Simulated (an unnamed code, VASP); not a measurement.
## CaO in VASP and in the unnamed code

File POSCAR:

```
CaO
1.0
    0.0000000000      2.6067317416      2.6385338688
    2.6067317416      0.0000000000      2.6385338688
    2.6067317416      2.6067317416      0.0000000000
Ca O
1 1
Direct
    0.0000000000      0.0000000000      0.0000000000
    0.2500000000      0.2500000000      0.2500000000
```

Contents of INCAR.step1:

```
SYSTEM = CaO
PREC = Accurate
ENCUT = 520
EDIFF = 1E-5
ISMEAR = 0
SIGMA = 0.01
LREAL = .False.
LASPH = .True.
NELM = 80
ALGO = Normal
ISIF = 2
LWAVE = .True.
LCHARG = .False.
GGA = PE
NBANDS = 15
```

The input INCAR.step2:

```
SYSTEM = CaO
PREC = Accurate
ENCUT = 520
EDIFF = 1E-7
ISMEAR = 0
SIGMA = 0.01
LREAL = .False.
LASPH = .True.
NELM = 80
ALGO = Normal
ISIF = 2
LWAVE = .False.
LCHARG = .False.
GGA = PE
LHFCALC = .True.
HFSCREEN = 0.2079
PRECFOCK = Normal
ISTART = 1
NBANDS = 15
```

Contents of KPOINTS:

```
regular mesh
0
Gamma
  6 6 6
  0 0 0
```

Input for the unnamed code:

```yaml
crystal:
  lattice:
    - [0.0, 2.6067317416, 2.6385338688]
    - [2.6067317416, 0.0, 2.6385338688]
    - [2.6067317416, 2.6067317416, 0.0]
  atoms:
    - { symbol: Ca, position: [0.0, 0.0, 0.0] }
    - { symbol: O, position: [0.25, 0.25, 0.25] }
kpoints:
  mp_grid: { grid: [6, 6, 6] }
  band_path:
    path:
      - [0.0, 0.0, 0.0]
      - [-0.5, -0.5, 0.0]
      - [-0.375, -0.375, 0.25]
      - [-0.375, 0.0, 0.375]
      - [0.0, 0.0, 0.5]
      - [-0.5, -0.25, 0.25]
    npoints: 1
hamiltonian:
  xc: hse06
scf:
  occupations: { method: fixed }
  n_extra_bands: 4
output:
  forces: true
  stress: true
  eigenvalues: true
```

Change from the starting cell: uniaxial_z strain +1.2%.

Alike in both runs: task single point; functional HSE06; k mesh 6 × 6 × 6; no spin polarisation.

|  | VASP | unnamed code |
| --- | --- | --- |
| version | VASP 6.6.1 | unnamed code |
| potentials or method | VASP PAW PBE potentials, release 64 (Ca_sv, O) | plane waves, PAW |
| plane-wave cutoff (eV) | 520 | 420 |
| occupations | gaussian, width 0.01 eV | fixed |
| valence electrons in the cell | 16 | 16 |

VASP gave:

| Property | Result |
| --- | --- |
| gap on the k mesh at the Fermi level (eV) | 4.65 |
| pressure (GPa) | -0.4 |
| traceless stress, the component that is largest in VASP (GPa) | -0.16 |

Task: Which values does the unnamed code return?

Result: gap on the k mesh at the Fermi level (eV): 4.67; pressure (GPa): -0.9; traceless stress, the component that is largest in VASP (GPa): -0.17.

The unnamed code's warnings: stress exchange threshold loose, stress scf threshold loose.
